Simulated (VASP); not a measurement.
Na2PdF6: single point with PBE

Na2PdF6:

```
F Pd Na
1.0
     5.29591    0.00000    0.00000
    -2.64796    4.58640    0.00000
     0.00000    0.00000    4.32325
F Pd Na
6 1 2
Direct
  0.15000 0.85000 0.24000
  0.15000 0.30000 0.24000
  0.70000 0.85000 0.24000
  0.85000 0.15000 0.76000
  0.30000 0.15000 0.76000
  0.85000 0.70000 0.76000
  0.00000 0.00000 0.00000
  0.66670 0.33330 0.70000
  0.33330 0.66670 0.30000
```

```json
{"Program": "VASP 6.6.1", "Task": "single point", "Functional": "PBE", "Potentials or basis": "VASP PAW PBE potentials, release 64 (F, Pd, Na_pv)", "Cutoff": "600 eV", "k mesh": "4 × 4 × 4", "Occupations": "gaussian, width 0.1383 eV", "Spin": "no spin polarisation"}
```

| Quantity | Value |
| --- | --- |
| Pressure | 74.7 GPa |
| Largest force | 3.129 eV/Å |
| Band gap on the k mesh | 3.74 eV |

Forces on the atoms (eV/Å):
```
F    0.532 -0.307  2.768
F    0.001  0.628  2.770
F   -0.544 -0.315  2.770
F   -0.532  0.307 -2.768
F    0.544  0.315 -2.770
F   -0.001 -0.628 -2.770
Pd   0.000  0.000  0.000
Na  -0.011  0.006 -3.129
Na   0.011 -0.006  3.129
```

Stress tensor (GPa, compression positive):
```
87.79 -0.03  0.01
-0.03 87.75 -0.01
 0.01 -0.01 48.42
```

Levels at points of the mesh, in eV from the valence-band top:
```tsv
k point	band 30	band 31	band 32	band 33	band 34	band 35	band 36	band 37
(0.00, 0.00, 0.00)	-2.61	-0.69	-0.40	-0.40	4.17	4.17	4.77	8.33
(0.50, 0.00, 0.00)	-2.77	-0.59	-0.40	-0.15	3.93	4.20	6.54	7.23
(0.50, 0.50, 0.00)	-2.77	-0.59	-0.40	-0.15	3.93	4.20	6.53	7.23
(0.00, 0.00, 0.50)	-2.79	-0.63	-0.63	-0.19	4.16	4.16	6.75	6.88
(0.50, 0.00, 0.50)	-2.76	-0.68	-0.44	0.00	3.74	4.13	7.83	7.93
(0.50, 0.50, 0.50)	-2.76	-0.68	-0.44	0.00	3.74	4.13	7.83	7.93
```

It took 2 min on 1 thread of Intel(R) Xeon(R) Processor (Emerald Rapids) (shared host), peak memory 0.3 GiB.

Caveat: the stress differs along the axes, from 48 to 88 GPa; forces of over 1 eV/Å act on the atoms, so gaps and moduli don't describe the material at rest. A k mesh can miss the band edges.
